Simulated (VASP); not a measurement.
# FeNi in VASP: further runs

FeNi is run at these levels: PBEsol; tasks: single point.

Everything below comes from runs of VASP 6.6.1. Logs are shortened: lines on timing, memory, paths and dates and some standing lists are left out, and cuts for length are marked.

## 1. The cell of the first run

Symmetry: P4/mmm, No. 123, tetragonal system. The conventional cell has a = 2.516 Å, b = 2.516 Å, c = 3.558 Å, α = 90.00°, β = 90.00°, γ = 90.00°. Ni (site symmetry 4/mmm) has 8 Fe at 2.52 Å and 4 Ni at 2.52 Å within 3.3 Å. Within 3.3 Å of Fe (site symmetry 4/mmm) lie 8 Ni at 2.52 Å and 4 Fe at 2.52 Å.

## 2. Single point, PBEsol, collinear spin, ferromagnetic start

INCAR reads:

```
PREC = Accurate ; ENCUT = 520
EDIFF = 1E-6 ; ISMEAR = -1
SIGMA = 0.05 ; LREAL = F
LASPH = T ; NELM = 150
ALGO = Normal ; ISIF = 2
LWAVE = F ; LCHARG = T
ISPIN = 2 ; MAGMOM = 1 3
LORBIT = 11 ; LMAXMIX = 4
GGA = PS ; LELF = T
LVHAR = T ; NBANDS = 20
```

KPOINTS reads:

```
regular mesh
0
Gamma
  10 10 8
```

POSCAR reads:

```
FeNi
1.0
    2.5159994878      0.0000000000      0.0000000000
    0.0000000000      2.5159994878      0.0000000000
    0.0000000000      0.0000000000      3.5579590072
Ni Fe
1 1
Direct
    0.5000000000      0.5000000000      0.5000000000
    0.0000000000      0.0000000000      0.0000000000
```

Potentials or basis: VASP PAW PBE potentials, release 64 (Ni, Fe).

On the command line:

```sh
cat potpaw_PBE.64/Ni/POTCAR potpaw_PBE.64/Fe/POTCAR > POTCAR
mpirun -np 1 vasp_std > vasp.out
```

OUTCAR:

```text
PREC = Accurate
   ENCUT = 520
   EDIFF = 1E-6
   ISMEAR = -1
   LREAL = F
   LASPH = T
   NELM = 150
   ISIF = 2
   ISPIN = 2
   LORBIT = 11
   GGA = PS

 ion  position               nearest neighbor table
   1  0.500  0.500  0.500-   2 2.52   2 2.52   2 2.52   2 2.52   2 2.52   2 2.52   2 2.52   2 2.52

   2  0.000  0.000  0.000-   1 2.52   1 2.52   1 2.52   1 2.52   1 2.52   1 2.52   1 2.52   1 2.52

  LATTYP: Found a simple tetragonal cell.
 ALAT       =     2.5159994878
 C/A-ratio  =     1.4141334386

  Lattice vectors:

 A1 = (   2.5159994878,   0.0000000000,   0.0000000000)
 A2 = (   0.0000000000,   2.5159994878,   0.0000000000)
 A3 = (   0.0000000000,   0.0000000000,   3.5579590072)

Analysis of symmetry for initial positions (statically):
=====================================================================
 Subroutine PRICEL returns:
 Original cell was already a primitive cell.

 Routine SETGRP: Setting up the symmetry group for a
 simple tetragonal supercell.

 Subroutine GETGRP returns: Found 16 space group operations
 (whereof 16 operations were pure point group operations)
 out of a pool of 16 trial point group operations.

The static configuration has the point symmetry D_4h.

Analysis of symmetry for dynamics (positions and initial velocities):
=====================================================================
 Subroutine PRICEL returns:
 Original cell was already a primitive cell.

 Routine SETGRP: Setting up the symmetry group for a
 simple tetragonal supercell.

 Subroutine GETGRP returns: Found 16 space group operations
 (whereof 16 operations were pure point group operations)
 out of a pool of 16 trial point group operations.

The dynamic configuration has the point symmetry D_4h.

Analysis of structural, dynamic, and magnetic symmetry:
=====================================================================
 Subroutine PRICEL returns:
 Original cell was already a primitive cell.

 Routine SETGRP: Setting up the symmetry group for a
 simple tetragonal supercell.

 Subroutine GETGRP returns: Found 16 space group operations
 (whereof 16 operations were pure point group operations)
 out of a pool of 16 trial point group operations.

The overall configuration has the point symmetry D_4h.

 Subroutine INISYM returns: Found 16 space group operations
 (whereof 16 operations are pure point group operations),
 and found     1 'primitive' translations

----------------------------------------------------------------------------------------

                                     Primitive cell

  volume of cell :      22.5228

  direct lattice vectors                    reciprocal lattice vectors
     2.515999488  0.000000000  0.000000000     0.397456361  0.000000000  0.000000000
     0.000000000  2.515999488  0.000000000     0.000000000  0.397456361  0.000000000
     0.000000000  0.000000000  3.557959007     0.000000000  0.000000000  0.281060012

  length of vectors
     2.515999488  2.515999488  3.557959007     0.397456361  0.397456361  0.281060012

  position of ions in fractional coordinates (direct lattice)
     0.500000000  0.500000000  0.500000000
     0.000000000  0.000000000  0.000000000

  ion indices of the primitive-cell ions
   primitive index   ion index
                 1           1
                 2           2

----------------------------------------------------------------------------------------

 KPOINTS: regular mesh

Automatic generation of k-mesh.
 Grid dimensions read from file:
 generate k-points for:   10   10    8

 Generating k-lattice:

  Cartesian coordinates                     Fractional coordinates (reciprocal lattice)
     0.039745636  0.000000000  0.000000000     0.100000000  0.000000000  0.000000000
     0.000000000  0.039745636  0.000000000     0.000000000  0.100000000  0.000000000
     0.000000000  0.000000000  0.035132501     0.000000000  0.000000000  0.125000000

  Length of vectors
     0.039745636  0.039745636  0.035132501

  Shift w.r.t. Gamma in fractional coordinates (k-lattice)
     0.000000000  0.000000000  0.000000000

 Subroutine IBZKPT returns following result:
 ===========================================

 Found    105 irreducible k-points:

 Following reciprocal coordinates:
            Coordinates               Weight
  0.000000  0.000000  0.000000      1.000000
  0.100000  0.000000  0.000000      4.000000
  0.200000  0.000000  0.000000      4.000000
  0.300000  0.000000  0.000000      4.000000
  0.400000  0.000000  0.000000      4.000000
  0.500000  0.000000  0.000000      2.000000
[... 16 lines left out ...]
  0.100000  0.000000  0.125000      8.000000
  0.200000  0.000000  0.125000      8.000000
 [... further k-points ...]
   k-points           NKPTS =    105   k-points in BZ     NKDIM =    105   number of bands    NBANDS=     20
   number of dos      NEDOS =    301   number of ions     NIONS =      2
   total plane-waves  NPLWV =  11200
   dimension x,y,z NGX =    20 NGY =   20 NGZ =   28
   dimension x,y,z NGXF=    40 NGYF=   40 NGZF=   56
   ions per type =               1   1
   NGX,Y,Z   is equivalent  to a cutoff of  13.22, 13.22, 13.08 a.u.
   NGXF,Y,Z  is equivalent  to a cutoff of  26.43, 26.43, 26.17 a.u.
 SYSTEM =  unknown system
   PREC   = accura    normal or accurate (medium, high low for compatibility)
   ISTART =      0    job   : 0-new  1-cont  2-samecut
   ICHARG =      2    charge: 1-file 2-atom 10-const
   ISPIN  =      2    spin polarized calculation?
   LNONCOLLINEAR =      F non collinear calculations
   LSORBIT =      F    spin-orbit coupling
   LASPH  =      T    aspherical Exc in radial PAW
   ENCUT  =  520.0 eV  38.22 Ry    6.18 a.u.   4.68  4.68  6.62*2*pi/ulx,y,z
   NELM   =    150;   NELMIN=  2; NELMDL= -5     # of ELM steps
   EDIFF  = 0.1E-05   stopping-criterion for ELM
   LREAL  =      F    real-space projection
   EDIFFG = 0.1E-04   stopping-criterion for IOM
   NSW    =      0    number of steps for IOM
   IBRION =     -1    ionic relax: 0-MD 1-quasi-New 2-CG
   NFREE  =      0    steps in history (QN), initial steepest desc. (CG)
   ISIF   =      2    stress and relaxation
   ISYM   =      2    0-nonsym 1-usesym 2-fastsym
   POTIM  = 0.5000    time-step for ionic-motion
   TEBEG  =    0.0;   TEEND  =   0.0 temperature during run
   PSTRESS=    0.0 pullay stress
   NELECT =      18.0000    total number of electrons
   NUPDOWN=      -1.0000    fix difference up-down
   EMIN   =  10.00;   EMAX   =-10.00  energy-range for DOS
   EFERMI =   0.00;   METHOD = LEGACY
   ISMEAR =    -1;   SIGMA  =   0.05  broadening in eV -4-tet -1-fermi 0-gaus
   EFERMI_NEDOS =   21; number of points for ismear=-14 and -15
   IALGO  =     38    algorithm
   IMIX   =      4    mixing-type and parameters
     AMIX     =   0.40;   BMIX     =  1.00
     AMIX_MAG =   1.60;   BMIX_MAG =  1.00
  volume/ion in A,a.u.               =      11.26        76.00
  Fermi-wavevector in a.u.,A,eV,Ry     =   1.519235  2.870938 31.403271  2.308075
  Thomas-Fermi vector in A             =   2.628248
   LORBIT       =     11    0 simple, 1 ext, 2 COOP (PROOUT), +10 PAW based schemes
   GGA     = PS    functional components
   LHFCALC =     F    Hartree Fock is set to
   AEXX    =    0.0000 exact exchange contribution
   IVDW    =     0    specifies the selected vdW correction
   LEPSILON=     F    determine dielectric tensor
   LRPA    =     F    only Hartree local field effects (RPA)
 spin polarized calculation
  energy-cutoff  :      520.00
  volume of cell :       22.52
 maximum number of plane-waves:       625
 NGX is ok and might be reduce to    20
   NGX =  9   NGY =  9   NGZ = 13

 number of electron      17.9999994 magnetization       3.2845663

 Free energy of the ion-electron system (eV)
  ---------------------------------------------------
  ext. energy  EPLUGINS =         0.00000000
  ---------------------------------------------------
  free energy    TOTEN  =       -15.14055736 eV

  energy without entropy =      -15.13202258  energy(sigma->0) =      -15.13628997

 E-fermi :   7.4188     XC(G=0): -13.2736

 val. band max:        7.4178894938   @ k =   0.4000   0.4000   0.2500
 cond. band min:       7.4241615530   @ k =   0.5000   0.2000   0.1250
 fundamental gap:      0.0062720592
 Fermi energy:         7.4187813041

 spin component 1

 k-point     1 :       0.0000    0.0000    0.0000
  band No.  band energies     occupation
      1      -1.4826      1.00000
      2       2.3112      1.00000
      3       2.9682      1.00000
      4       4.8415      1.00000
      5       4.8415      1.00000
      6       4.8597      1.00000
[... 12 lines left out ...]
     19      34.1990      0.00000
     20      34.2453      0.00000

 k-point     2 :       0.1000    0.0000    0.0000
  band No.  band energies     occupation
      1      -1.2250      1.00000
      2       2.4478      1.00000
      3       3.0643      1.00000
      4       4.7606      1.00000
      5       4.8988      1.00000
      6       4.9309      1.00000
[... 12 lines left out ...]
     19      32.0064      0.00000
     20      33.0801      0.00000

 k-point     3 :       0.2000    0.0000    0.0000
  band No.  band energies     occupation
      1      -0.4794      1.00000
      2       2.8076      1.00000
      3       3.3236      1.00000
      4       4.5492      1.00000
      5       5.0545      1.00000
      6       5.0639      1.00000
[... 12 lines left out ...]
     19      33.2100      0.00000
     20      35.5338      0.00000

 k-point     4 :       0.3000    0.0000    0.0000
  band No.  band energies     occupation
      1       0.6606      1.00000
      2       3.2780      1.00000
      3       3.6224      1.00000
      4       4.2828      1.00000
      5       4.9139      1.00000
      6       5.0102      1.00000
[... 429 lines left out ...]
 k-point    23 :       0.1000    0.0000    0.1250
  band No.  band energies     occupation
      1      -1.0272      1.00000
      2       2.4833      1.00000
      3       3.1256      1.00000
      4       4.7265      1.00000
      5       4.9452      1.00000
      6       4.9491      1.00000
[... 12 lines left out ...]
     19      32.1008      0.00000
     20      33.1474      0.00000

 k-point    24 :       0.2000    0.0000    0.1250
  band No.  band energies     occupation
      1      -0.2973      1.00000
      2       2.8461      1.00000
      3       3.3748      1.00000
      4       4.5498      1.00000
      5       5.0473      1.00000
      6       5.0553      1.00000
[... 12 lines left out ...]
     19      32.4715      0.00000
     20      34.0315      0.00000

 [... further k-points ...]

 spin component 2

 k-point     1 :       0.0000    0.0000    0.0000
  band No.  band energies     occupation
      1      -1.3343      1.00000
      2       3.4551      1.00000
      3       4.1538      1.00000
      4       6.0680      1.00000
      5       6.0680      1.00000
      6       6.5314      1.00000
[... 12 lines left out ...]
     19      34.4982      0.00000
     20      34.5025      0.00000

 k-point     2 :       0.1000    0.0000    0.0000
  band No.  band energies     occupation
      1      -1.0758      1.00000
      2       3.6008      1.00000
      3       4.2397      1.00000
      4       5.9548      1.00000
      5       6.1164      1.00000
      6       6.6125      1.00000
[... 12 lines left out ...]
     19      32.4904      0.00000
     20      33.3899      0.00000

 k-point     3 :       0.2000    0.0000    0.0000
  band No.  band energies     occupation
      1      -0.3237      1.00000
      2       3.9900      1.00000
      3       4.4574      1.00000
      4       5.6631      1.00000
      5       6.2501      1.00000
      6       6.7046      1.00000
[... 12 lines left out ...]
     19      33.3523      0.00000
     20      35.7883      0.00000

 k-point     4 :       0.3000    0.0000    0.0000
  band No.  band energies     occupation
      1       0.8451      1.00000
      2       4.4987      1.00000
      3       4.6606      1.00000
      4       5.3148      1.00000
      5       6.4324      1.00000
      6       6.4787      1.00000
[... 429 lines left out ...]
 k-point    23 :       0.1000    0.0000    0.1250
  band No.  band energies     occupation
      1      -0.8773      1.00000
      2       3.5937      1.00000
      3       4.3007      1.00000
      4       5.9644      1.00000
      5       6.1506      1.00000
      6       6.5638      1.00000
[... 12 lines left out ...]
     19      32.5752      0.00000
     20      33.5223      0.00000

 k-point    24 :       0.2000    0.0000    0.1250
  band No.  band energies     occupation
      1      -0.1378      1.00000
      2       3.9904      1.00000
      3       4.5076      1.00000
      4       5.6453      1.00000
      5       6.2450      1.00000
      6       6.7124      1.00000
[... 12 lines left out ...]
     19      32.7751      0.00000
     20      34.4293      0.00000

 [... further k-points ...]
[... 5 lines left out ...]
  --------------------------------------------------------------------------------------
  -------------------------------------------------------------------------------------
  Total       -1.1350504     -1.1350504     -1.1275746      0.0000000      0.0000000     -0.0000000
  in kB      -80.7427776    -80.7427776    -80.2109831      0.0000000      0.0000000     -0.0000000
  external PRESSURE =     -80.5655128 kB  Pullay stress =       0.0000000 kB

 VOLUME and BASIS-vectors are now :
 -----------------------------------------------------------------------------
  energy-cutoff  :      520.00
  volume of cell :       22.52
      direct lattice vectors                 reciprocal lattice vectors
     2.515999488  0.000000000  0.000000000     0.397456361  0.000000000  0.000000000
     0.000000000  2.515999488  0.000000000     0.000000000  0.397456361  0.000000000
     0.000000000  0.000000000  3.557959007     0.000000000  0.000000000  0.281060012

 POSITION                                       TOTAL-FORCE (eV/Angst)
 -----------------------------------------------------------------------------------
      1.25800      1.25800      1.77898         0.000000      0.000000      0.000000
      0.00000      0.00000      0.00000         0.000000      0.000000      0.000000
 -----------------------------------------------------------------------------------
    total drift:                               -0.000000      0.000000      0.000000

  FREE ENERGIE OF THE ION-ELECTRON SYSTEM (eV)
  ---------------------------------------------------
  free  energy   TOTEN  =       -15.1405573631 eV

  energy  without entropy=      -15.1320225845  energy(sigma->0) =      -15.13628997

 total charge

# of ion       s       p       d       tot
------------------------------------------
    1        0.518   0.536   8.310   9.364
    2        0.477   0.508   6.184   7.168
--------------------------------------------------
tot          0.995   1.044  14.493  16.533

 magnetization (x)

# of ion       s       p       d       tot
------------------------------------------
    1       -0.027  -0.062   0.724   0.635
    2       -0.001  -0.019   2.667   2.647
--------------------------------------------------
tot         -0.028  -0.081   3.391   3.282
```

Wall time 94 s (1 thread of Intel Xeon 8259CL, shared host); peak memory 0.2 GiB.

What came out:

| Property | Result |
| --- | --- |
| Free energy | -15.1406 eV |
| Pressure | -8.1 GPa |
| Net moment | 3.28 μB per cell |
| Site moments | Ni +0.64; Fe +2.65 μB |
| Valence electrons inside the program's atomic spheres | Ni 9.36; Fe 7.17 |

Levels at points of the mesh, in eV from the Fermi level:
Spin up:
```tsv
k point	band 8	band 9	band 10	band 11	band 12	band 13	band 14	band 15
(0.00, 0.00, 0.00)	-1.44	-0.68	-0.46	-0.46	2.34	9.23	14.44	14.44
(0.50, 0.00, 0.00)	-1.77	-1.46	-1.45	0.70	1.27	11.40	11.40	12.34
(0.50, 0.50, 0.00)	-0.46	-0.46	-0.15	2.37	2.37	9.03	9.44	13.94
(0.00, 0.00, 0.50)	-1.71	-1.64	-1.64	-1.11	-1.02	18.68	18.68	19.06
(0.50, 0.00, 0.50)	-0.71	-0.60	-0.60	-0.39	-0.32	5.60	6.11	21.23
(0.50, 0.50, 0.50)	-1.61	-0.69	-0.15	7.67	7.67	7.71	7.71	9.71
```
Spin down:
| k point | band 6 | band 7 | band 8 | band 9 | band 10 | band 11 |
| --- | --- | --- | --- | --- | --- | --- |
| (0.00, 0.00, 0.00) | -0.89 | -0.45 | 0.35 | 1.67 | 1.67 | 2.02 |
| (0.50, 0.00, 0.00) | -1.18 | -0.96 | -0.75 | 0.75 | 1.21 | 1.50 |
| (0.50, 0.50, 0.00) | 0.65 | 1.41 | 1.41 | 1.72 | 2.45 | 2.51 |
| (0.00, 0.00, 0.50) | -0.96 | -0.96 | -0.39 | 0.26 | 0.86 | 0.86 |
| (0.50, 0.00, 0.50) | -0.56 | -0.34 | -0.15 | 0.53 | 1.41 | 1.62 |
| (0.50, 0.50, 0.50) | -1.55 | -0.78 | 0.33 | 1.19 | 2.45 | 8.28 |

Caveat: the cell stands under tension; the PAW data sets were made with another functional, which shifts forces and pressure a little.

## 3. Single point, PBEsol, collinear spin, ferromagnetic start

This run uses another cell than the first one, of 11.49 Å³/atom.

INCAR reads:

```
SYSTEM = FeNi
ALGO     = Fast           ! electronic algorithm
EDIFF    = 1E-6           ! SCF threshold, eV
ENCUT    = 520            ! plane-wave cutoff, eV
GGA      = PS             ! functional
ISIF     = 2              ! what is computed and relaxed
ISMEAR   = -1             ! smearing method
ISPIN    = 2              ! spin polarisation
LASPH    = .True.         ! aspherical terms in the spheres
LCHARG   = .True.         ! write CHGCAR
LELF     = .True.         ! ELF
LMAXMIX  = 4              ! l up to which the mixer works
LORBIT   = 11             ! projections on sites
LREAL    = .False.        ! projectors in reciprocal space
LVHAR    = .True.       
LWAVE    = .False.        ! write WAVECAR
MAGMOM   = 1 3            ! initial moments
NBANDS   = 20             ! bands
NELM     = 150            ! most SCF steps
PREC     = Accurate       ! precision mode
SIGMA    = 0.05           ! smearing width, eV
```

KPOINTS reads:

```
k-points
0
Gamma
  10 10 8
  0 0 0
```

POSCAR reads:

```
FeNi
1.0
    2.5330000000      0.0000000000      0.0000000000
    0.0000000000      2.5330000000      0.0000000000
    0.0000000000      0.0000000000      3.5820000000
Ni Fe
1 1
Direct
    0.5000000000      0.5000000000      0.5000000000
    0.0000000000      0.0000000000      0.0000000000
```

Potentials or basis: VASP PAW PBE potentials, release 64 (Ni, Fe).

On the command line:

```sh
cat potpaw_PBE.64/Ni/POTCAR potpaw_PBE.64/Fe/POTCAR > POTCAR
mpirun -np 1 vasp_std > vasp.out
```

It took 93 s on 1 thread of Intel Xeon 8259CL, shared host; peak memory 0.2 GiB.

Results (log left out):

```yaml
Free_energy: -15.1123 eV
Pressure: -11.4 GPa
Net_moment: 3.30 μB per cell
Site_moments: Ni +0.64; Fe +2.67 μB
Valence_electrons_inside_the_program's_atomic_spheres: Ni 9.33; Fe 7.13
```

Levels at points of the mesh, in eV from the Fermi level:
Spin up:
```tsv
k point	band 7	band 8	band 9	band 10	band 11	band 12	band 13	band 14	band 15	band 16
(0.00, 0.00, 0.00)	-1.57	-1.45	-0.70	-0.49	-0.49	2.31	9.03	14.25	14.25	19.12
(0.50, 0.00, 0.00)	-2.07	-1.73	-1.49	-1.42	0.66	1.18	11.21	11.21	12.14	12.95
(0.50, 0.50, 0.00)	-0.70	-0.49	-0.49	-0.22	2.34	2.34	8.82	9.24	13.76	14.28
(0.00, 0.00, 0.50)	-1.74	-1.74	-1.61	-1.61	-1.16	-1.01	18.42	18.42	18.77	18.77
(0.50, 0.00, 0.50)	-0.81	-0.73	-0.65	-0.64	-0.36	-0.31	5.44	5.93	21.07	21.18
(0.50, 0.50, 0.50)	-1.71	-1.58	-0.70	-0.22	7.54	7.54	7.57	7.57	9.56	9.76
```
Spin down:
```tsv
k point	band 5	band 6	band 7	band 8	band 9	band 10	band 11	band 12
(0.00, 0.00, 0.00)	-1.31	-0.85	-0.44	0.35	1.64	1.64	1.99	2.47
(0.50, 0.00, 0.00)	-1.39	-1.15	-0.91	-0.73	0.76	1.20	1.46	3.40
(0.50, 0.50, 0.00)	0.32	0.64	1.39	1.39	1.69	2.40	2.47	2.47
(0.00, 0.00, 0.50)	-1.31	-0.93	-0.93	-0.37	0.28	0.86	0.86	1.91
(0.50, 0.00, 0.50)	-1.24	-0.53	-0.33	-0.15	0.52	1.39	1.60	1.80
(0.50, 0.50, 0.50)	-1.49	-1.49	-0.75	0.32	1.18	2.40	8.13	8.13
```

Caveat: the cell stands under tension; the PAW data sets were made with another functional, which shifts forces and pressure a little.

[end of part 1 of 2]
